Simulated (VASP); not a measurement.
# GaN in VASP: single point with LDA

Aim: the single point of GaN with LDA.

Program: VASP 6.6.1. These are calculated values, not measurements. Logs are shortened: lines on timing, memory, paths and dates and some standing lists are left out, and cuts for length are marked.

## 1. The cell of the first run

The typed cell holds 8 atoms: a = 3.180 Å, b = 3.180 Å, c = 10.494 Å, α = 81.29°, β = 81.29°, γ = 60.00°.

## 2. Single point, LDA

Contents of INCAR:

```
PREC     = Accurate       # precision mode
ENCUT    = 520            # plane-wave cutoff, eV
EDIFF    = 1E-6           # SCF threshold, eV
ISMEAR   = 0              # smearing method
SIGMA    = 0.05           # smearing width, eV
LREAL    = F              # projectors in reciprocal space
LASPH    = T              # aspherical terms in the spheres
NELM     = 60             # most SCF steps
ALGO     = Normal         # electronic algorithm
ISIF     = 2              # what is computed and relaxed
LWAVE    = F              # write WAVECAR
LCHARG   = F              # write CHGCAR
GGA      = CA             # functional
NBANDS   = 46             # bands
```

Contents of KPOINTS:

```
regular mesh
0
Gamma
  10 10 3
```

Contents of POSCAR:

```
GaN
1.0
   -3.1799996605      0.0000000000      0.0000000000
   -1.5899998302     -2.7539604900      0.0000000000
   -1.5898408303     -0.9178950313     10.3320000000
Ga N
4 4
Direct
    0.0312802083      0.0312802083      0.9062500000
    0.1979302083      0.1979302083      0.4062500000
    0.6145885417      0.6145885417      0.1562500000
    0.4479385417      0.4479385417      0.6562500000
    0.3020864583      0.3020864583      0.0937500000
    0.1354364583      0.1354364583      0.5937500000
    0.5520947917      0.5520947917      0.3437500000
    0.3854447917      0.3854447917      0.8437500000
```

Potentials or basis: VASP PAW LDA potentials, release 64 (Ga_d, N).

Command:

```console
$ cat potpaw_LDA.64/Ga_d/POTCAR potpaw_LDA.64/N/POTCAR > POTCAR
$ mpirun -np 1 vasp_std > vasp.out
```

OUTCAR:

```text
PREC = Accurate
   ENCUT = 520
   EDIFF = 1E-6
   ISMEAR = 0
   LREAL = F
   LASPH = T
   NELM = 60
   ISIF = 2
   GGA = CA

 ion  position               nearest neighbor table
   1  0.031  0.031  0.906-   8 1.95   8 1.95   8 1.95
   2  0.198  0.198  0.406-   6 1.94   7 1.95   7 1.95   7 1.95
   3  0.615  0.615  0.156-   7 1.94   5 1.95   5 1.95   5 1.95
   4  0.448  0.448  0.656-   8 1.94   6 1.95   6 1.95   6 1.95
   5  0.302  0.302  0.094-   3 1.95   3 1.95   3 1.95
   6  0.135  0.135  0.594-   2 1.94   4 1.95   4 1.95   4 1.95
   7  0.552  0.552  0.344-   3 1.94   2 1.95   2 1.95   2 1.95
   8  0.385  0.385  0.844-   4 1.94   1 1.95   1 1.95   1 1.95

  LATTYP: Found a base centered monoclinic cell.
 ALAT       =     5.5079209800
 B/A-ratio  =     0.5773502692
 C/A-ratio  =     1.9052241984
 COS(beta)  =    -0.1749400413

  Lattice vectors:

 A1 = (   3.1799996605,   0.0000000000,   0.0000000000)
 A2 = (   1.5899998302,   2.7539604900,   0.0000000000)
 A3 = (  -1.5898408303,  -0.9178950313,  10.3320000000)

Analysis of symmetry for initial positions (statically):
=====================================================================
 Subroutine PRICEL returns:
 Original cell was already a primitive cell.

 Routine SETGRP: Setting up the symmetry group for a
 base centered monoclinic supercell.

 Subroutine GETGRP returns: Found  2 space group operations
 (whereof  2 operations were pure point group operations)
 out of a pool of  4 trial point group operations.

The static configuration has the point symmetry C_1h.

Analysis of symmetry for dynamics (positions and initial velocities):
=====================================================================
 Subroutine PRICEL returns:
 Original cell was already a primitive cell.

 Routine SETGRP: Setting up the symmetry group for a
 base centered monoclinic supercell.

 Subroutine GETGRP returns: Found  2 space group operations
 (whereof  2 operations were pure point group operations)
 out of a pool of  4 trial point group operations.

The dynamic configuration has the point symmetry C_1h.

 Subroutine INISYM returns: Found  2 space group operations
 (whereof  2 operations are pure point group operations),
 and found     1 'primitive' translations

----------------------------------------------------------------------------------------

                                     Primitive cell

  volume of cell :      90.4835

  direct lattice vectors                    reciprocal lattice vectors
    -3.179999661  0.000000000  0.000000000    -0.314465442  0.181556708 -0.032259001
    -1.589999830 -2.753960490  0.000000000     0.000000000 -0.363113416 -0.032259001
    -1.589840830 -0.917895031 10.332000000     0.000000000  0.000000000  0.096786682

  length of vectors
     3.179999661  3.179999660 10.493824334     0.364543544  0.364543544  0.096786682

  position of ions in fractional coordinates (direct lattice)
     0.031280208  0.031280208  0.906250000
     0.197930208  0.197930208  0.406250000
     0.614588542  0.614588542  0.156250000
     0.447938542  0.447938542  0.656250000
     0.302086458  0.302086458  0.093750000
     0.135436458  0.135436458  0.593750000
     0.552094792  0.552094792  0.343750000
     0.385444792  0.385444792  0.843750000

  ion indices of the primitive-cell ions
   primitive index   ion index
                 1           1
                 2           2
                 3           3
                 4           4
                 5           5
                 6           6
                 7           7
                 8           8

----------------------------------------------------------------------------------------

 KPOINTS: regular mesh

Automatic generation of k-mesh.
 Grid dimensions read from file:
 generate k-points for:   10   10    3

 Generating k-lattice:

  Cartesian coordinates                     Fractional coordinates (reciprocal lattice)
    -0.031446544  0.018155671 -0.003225900     0.100000000 -0.000000000 -0.000000000
     0.000000000 -0.036311342 -0.003225900     0.000000000  0.100000000  0.000000000
     0.000000000  0.000000000  0.032262227     0.000000000  0.000000000  0.333333333

  Length of vectors
     0.036454354  0.036454354  0.032262227

  Shift w.r.t. Gamma in fractional coordinates (k-lattice)
     0.000000000  0.000000000  0.000000000

 -----------------------------------------------------------------------------
|                                                                             |
|           W    W    AA    RRRRR   N    N  II  N    N   GGGG   !!!           |
|           W    W   A  A   R    R  NN   N  II  NN   N  G    G  !!!           |
|           W    W  A    A  R    R  N N  N  II  N N  N  G       !!!           |
|           W WW W  AAAAAA  RRRRR   N  N N  II  N  N N  G  GGG   !            |
|           WW  WW  A    A  R   R   N   NN  II  N   NN  G    G                |
|           W    W  A    A  R    R  N    N  II  N    N   GGGG   !!!           |
|                                                                             |
|     Your reciprocal lattice and k-lattice belong to different lattice       |
|     classes:                                                                |
|                                                                             |
|        The reciprocal lattice is rhombohedral (trigonal),                   |
|        whereas your k-lattice is base-centered monoclinic.                  |
|                                                                             |
|     Results are often still useful ...                                      |
|                                                                             |
 -----------------------------------------------------------------------------

 WARNING: IBZKPT: internal override: KBLOWUP is changed to .FALSE.
      ... skipping the blow-up phase ...

 Subroutine IBZKPT returns following result:
 ===========================================

 Found     86 irreducible k-points:

 Following reciprocal coordinates:
            Coordinates               Weight
  0.000000  0.000000  0.000000      1.000000
  0.100000 -0.000000 -0.000000      4.000000
  0.200000 -0.000000 -0.000000      4.000000
  0.300000 -0.000000 -0.000000      4.000000
  0.400000 -0.000000 -0.000000      4.000000
  0.500000 -0.000000 -0.000000      2.000000
[... 16 lines left out ...]
  0.300000  0.300000 -0.000000      2.000000
  0.400000  0.300000 -0.000000      4.000000
 [... further k-points ...]
   k-points           NKPTS =     86   k-points in BZ     NKDIM =     86   number of bands    NBANDS=     46
   number of dos      NEDOS =    301   number of ions     NIONS =      8
   total plane-waves  NPLWV =  46080
   dimension x,y,z NGX =    24 NGY =   24 NGZ =   80
   dimension x,y,z NGXF=    48 NGYF=   48 NGZF=  160
   ions per type =               4   4
   NGX,Y,Z   is equivalent  to a cutoff of  12.55, 12.55, 12.67 a.u.
   NGXF,Y,Z  is equivalent  to a cutoff of  25.09, 25.09, 25.35 a.u.
 SYSTEM =  unknown system
   PREC   = accura    normal or accurate (medium, high low for compatibility)
   ISTART =      0    job   : 0-new  1-cont  2-samecut
   ICHARG =      2    charge: 1-file 2-atom 10-const
   ISPIN  =      1    spin polarized calculation?
   LNONCOLLINEAR =      F non collinear calculations
   LSORBIT =      F    spin-orbit coupling
   LASPH  =      T    aspherical Exc in radial PAW
   ENCUT  =  520.0 eV  38.22 Ry    6.18 a.u.   5.91  5.91 19.51*2*pi/ulx,y,z
   NELM   =     60;   NELMIN=  2; NELMDL= -5     # of ELM steps
   EDIFF  = 0.1E-05   stopping-criterion for ELM
   LREAL  =      F    real-space projection
   EDIFFG = 0.1E-04   stopping-criterion for IOM
   NSW    =      0    number of steps for IOM
   IBRION =     -1    ionic relax: 0-MD 1-quasi-New 2-CG
   NFREE  =      0    steps in history (QN), initial steepest desc. (CG)
   ISIF   =      2    stress and relaxation
   ISYM   =      2    0-nonsym 1-usesym 2-fastsym
   POTIM  = 0.5000    time-step for ionic-motion
   TEBEG  =    0.0;   TEEND  =   0.0 temperature during run
   PSTRESS=    0.0 pullay stress
   NELECT =      72.0000    total number of electrons
   NUPDOWN=      -1.0000    fix difference up-down
   EMIN   =  10.00;   EMAX   =-10.00  energy-range for DOS
   EFERMI =   0.00;   METHOD = LEGACY
   ISMEAR =     0;   SIGMA  =   0.05  broadening in eV -4-tet -1-fermi 0-gaus
   EFERMI_NEDOS =   21; number of points for ismear=-14 and -15
   IALGO  =     38    algorithm
   IMIX   =      4    mixing-type and parameters
     AMIX     =   0.40;   BMIX     =  1.00
     AMIX_MAG =   1.60;   BMIX_MAG =  1.00
  volume/ion in A,a.u.               =      11.31        76.33
  Fermi-wavevector in a.u.,A,eV,Ry     =   1.517036  2.866783 31.312431  2.301399
  Thomas-Fermi vector in A             =   2.626346
   LORBIT       =      0    0 simple, 1 ext, 2 COOP (PROOUT), +10 PAW based schemes
   GGA     = CA    functional components
   LHFCALC =     F    Hartree Fock is set to
   AEXX    =    0.0000 exact exchange contribution
   IVDW    =     0    specifies the selected vdW correction
   LEPSILON=     F    determine dielectric tensor
   LRPA    =     F    only Hartree local field effects (RPA)
 non-spin polarized calculation
 Gauss-broadening in eV      SIGMA  =   0.05
  energy-cutoff  :      520.00
  volume of cell :       90.48
 maximum number of plane-waves:      2458
   NGX = 11   NGY = 11   NGZ = 39

 number of electron      71.9999995 magnetization

 Free energy of the ion-electron system (eV)
  ---------------------------------------------------
  ext. energy  EPLUGINS =         0.00000000
  ---------------------------------------------------
  free energy    TOTEN  =       -53.94394817 eV

  energy without entropy =      -53.94394817  energy(sigma->0) =      -53.94394817

 E-fermi :   5.8707     XC(G=0): -12.2156

 val. band max:        5.6509426612   @ k =   0.1000  -0.0000  -0.0000
 cond. band min:       6.4730630911   @ k =   0.0000   0.0000   0.0000
 fundamental gap:      0.8221204299
 Fermi energy:         5.8707441581

 k-point     1 :       0.0000    0.0000    0.0000
  band No.  band energies     occupation
      1     -10.8788      2.00000
      2     -10.2549      2.00000
      3      -9.9074      2.00000
      4      -9.4742      2.00000
      5      -9.1197      2.00000
      6      -9.1197      2.00000
[... 38 lines left out ...]
     45      14.6208      0.00000
     46      15.1931      0.00000

 k-point     2 :       0.1000   -0.0000   -0.0000
  band No.  band energies     occupation
      1     -10.7944      2.00000
      2     -10.1937      2.00000
      3      -9.8501      2.00000
      4      -9.4389      2.00000
      5      -9.1236      2.00000
      6      -9.1064      2.00000
[... 38 lines left out ...]
     45      14.5291      0.00000
     46      14.6376      0.00000

 k-point     3 :       0.2000   -0.0000   -0.0000
  band No.  band energies     occupation
      1     -10.5966      2.00000
      2     -10.0415      2.00000
      3      -9.7203      2.00000
      4      -9.3597      2.00000
      5      -9.1149      2.00000
      6      -9.0780      2.00000
[... 38 lines left out ...]
     45      14.2337      0.00000
     46      15.2824      0.00000

 k-point     4 :       0.3000   -0.0000   -0.0000
  band No.  band energies     occupation
      1     -10.4199      2.00000
      2      -9.8764      2.00000
      3      -9.5966      2.00000
      4      -9.2989      2.00000
      5      -9.0865      2.00000
      6      -9.0579      2.00000
[... 920 lines left out ...]
     45      13.6199      0.00000
     46      14.7299      0.00000

 k-point    23 :       0.3000    0.3000   -0.0000
  band No.  band energies     occupation
      1     -10.4187      2.00000
      2      -9.8781      2.00000
      3      -9.5966      2.00000
      4      -9.2985      2.00000
      5      -9.0871      2.00000
      6      -9.0579      2.00000
[... 38 lines left out ...]
     45      14.6944      0.00000
     46      15.3967      0.00000

 k-point    24 :       0.4000    0.3000   -0.0000
  band No.  band energies     occupation
      1     -10.3535      2.00000
      2      -9.8013      2.00000
      3      -9.5404      2.00000
      4      -9.2786      2.00000
      5      -9.0735      2.00000
      6      -9.0532      2.00000
[... 38 lines left out ...]
     45      14.2588      0.00000
     46      14.8845      0.00000

 [... further k-points ...]
[... 5 lines left out ...]
  --------------------------------------------------------------------------------------
  -------------------------------------------------------------------------------------
  Total       -4.7439547     -4.7423634      2.7956502     -0.0013781      0.0006702      0.0011607
  in kB      -84.0005128    -83.9723365     49.5021690     -0.0244014      0.0118670      0.0205526
  external PRESSURE =     -39.4902268 kB  Pullay stress =       0.0000000 kB

 VOLUME and BASIS-vectors are now :
 -----------------------------------------------------------------------------
  energy-cutoff  :      520.00
  volume of cell :       90.48
      direct lattice vectors                 reciprocal lattice vectors
    -3.179999661  0.000000000  0.000000000    -0.314465442  0.181556708 -0.032259001
    -1.589999830 -2.753960490  0.000000000     0.000000000 -0.363113416 -0.032259001
    -1.589840830 -0.917895031 10.332000000     0.000000000  0.000000000  0.096786682

 POSITION                                       TOTAL-FORCE (eV/Angst)
 -----------------------------------------------------------------------------------
     -1.59000     -0.91799      9.36338        -0.000190     -0.000110      0.126750
     -1.59000     -0.91799      4.19738        -0.000016     -0.000009     -0.455370
     -3.18000     -1.83597      1.61438        -0.000046     -0.000027      0.216004
     -3.18000     -1.83597      6.78038         0.000037      0.000021     -0.606195
     -1.59000     -0.91799      0.96863         0.000519      0.000300      0.498644
     -1.59000     -0.91799      6.13463        -0.000083     -0.000048      0.359827
     -3.18000     -1.83597      3.55163         0.000037      0.000021      0.518433
     -3.18000     -1.83597      8.71762        -0.000258     -0.000149     -0.658093
 -----------------------------------------------------------------------------------
    total drift:                                0.000078      0.000045      0.000367

  FREE ENERGIE OF THE ION-ELECTRON SYSTEM (eV)
  ---------------------------------------------------
  free  energy   TOTEN  =       -53.9439481705 eV

  energy  without entropy=      -53.9439481705  energy(sigma->0) =      -53.94394817
```

Wall time 12 min (1 thread of AMD EPYC, shared host); peak memory 0.32 GiB.

What came out:

- Free energy: -53.9439 eV
- Pressure: -3.9 GPa
- Largest force: 0.658 eV/Å
- Band gap on the k mesh: 0.82 eV, indirect (the least direct gap lies 2.6 meV higher)

Forces on the atoms (eV/Å):
```
Ga   0.000  0.000  0.127
Ga   0.000  0.000 -0.455
Ga   0.000  0.000  0.216
Ga   0.000  0.000 -0.606
N    0.001  0.000  0.499
N    0.000  0.000  0.360
N    0.000  0.000  0.518
N    0.000  0.000 -0.658
```

Stress tensor (GPa, compression positive):
```
-8.40  0.00  0.00
 0.00 -8.40  0.00
 0.00  0.00  4.95
```
